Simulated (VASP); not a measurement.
CuF: single point with PBE

The system is CuF.

```xyz
2
Lattice="2.7385 0.0000 0.0000 0.0000 2.7385 0.0000 0.0000 0.0000 2.7385" Properties=species:S:1:pos:R:3 pbc="T T T"
Cu    0.0000    0.0000    0.0000
F     1.3692    1.3692    1.3692
```

```json
{
  "Program": "VASP 6.6.1",
  "Task": "single point",
  "Functional": "PBE",
  "Potentials or basis": "VASP PAW PBE potentials, release 64 (Cu, F)",
  "Cutoff": "600 eV",
  "k mesh": "6 × 6 × 6",
  "Occupations": "fermi-dirac, width 0.2 eV",
  "Spin": "no spin polarisation",
  "Dipole correction": "no",
  "Further INCAR settings": "ALGO = Normal; EDIFF = 1e-06; NBANDS = 16"
}
```

| Property | Result |
| --- | --- |
| Pressure | 7.1 GPa |
| Band gap on the k mesh | zero (bands 9 and 10 overlap by 0.37 eV) |

Levels at points of the mesh, in eV from the Fermi level:
```
           k point  band 6  band 7  band 8  band 9  band 10  band 11  band 12  band 13
(0.00, 0.00, 0.00)   -2.44   -2.36   -0.90   -0.90    -0.90    14.87    14.87    16.62
(0.50, 0.00, 0.00)   -0.96   -0.85   -0.70   -0.70     3.73     4.41    16.29    16.29
(0.50, 0.50, 0.00)   -1.78   -1.29   -1.29   -0.55     4.50     8.14     8.14    14.48
(0.50, 0.50, 0.50)   -0.56   -0.56   -0.53   -0.53     6.42     6.42     6.42    11.06
```

Wall time 14 s on 1 thread of Intel Xeon 8481C (shared host), peak memory 0.13 GiB.

Caveat: the k points lie up to 0.38 Å⁻¹ apart; the structure was generated, so it needn't be the stable form of CuF; semilocal functionals underestimate gaps, and a narrow one can read as zero. With open d or f shells a metallic result of PBE can be an artefact of self-interaction; +U or a hybrid may open a gap.
